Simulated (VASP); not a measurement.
Here is a VASP 6.6.1 calculation.

File INCAR:

```
ALGO = Normal
EDIFF = 1E-6
ENCUT = 600
GGA = PE
GGA_COMPAT = F
ISIF = 2
ISMEAR = 0
LASPH = T
LCHARG = T
LELF = T
LREAL = F
LVHAR = T
LWAVE = F
NBANDS = 31
NELM = 120
PREC = Accurate
SIGMA = 0.15
```

Contents of KPOINTS:

```
k-points
0
Gamma
  3 3 3
```

POSCAR

```
MgCd2S3
1.0
   -2.8555959992      4.8628214843      2.7294083513
    2.8555959992     -4.8628214843      2.7294083513
    2.8555959992      4.8628214843     -2.7294083513
Mg Cd S
1 2 3
Direct
    0.5000000000      0.0000000000      0.5000000000
    0.5000000000      0.5000000000      0.0000000000
    0.0000000000      0.0000000000      0.0000000000
    0.2522947305      0.5000000000      0.7522947305
    0.7477052695      0.5000000000      0.2477052695
    0.0000000000      0.5000000000      0.5000000000
```

Potentials or basis: VASP PAW PBE potentials, release 64 (Mg, Cd, S).

Launch:

```sh
$ cat potpaw_PBE.64/Mg/POTCAR potpaw_PBE.64/Cd/POTCAR potpaw_PBE.64/S/POTCAR > POTCAR
$ mpirun -np 1 vasp_std > vasp.out
```

(1) Estimate the pressure.

(2) What does it give for the band gap on the k mesh?

Results:

(1) 0.1 GPa.

(2) zero (bands 22 and 23 overlap by 0.52 eV).

Caveat: the k points lie up to 0.44 Å⁻¹ apart, too coarse for converged energies and pressures of a metal; semilocal functionals underestimate gaps, and a narrow one can read as zero.

Cost: the PBE single point behind this (6 atoms in its input) took 2.1 min (wall time) on one MPI rank of Intel Xeon 8481C. The host was shared with other jobs, which can slow a run.
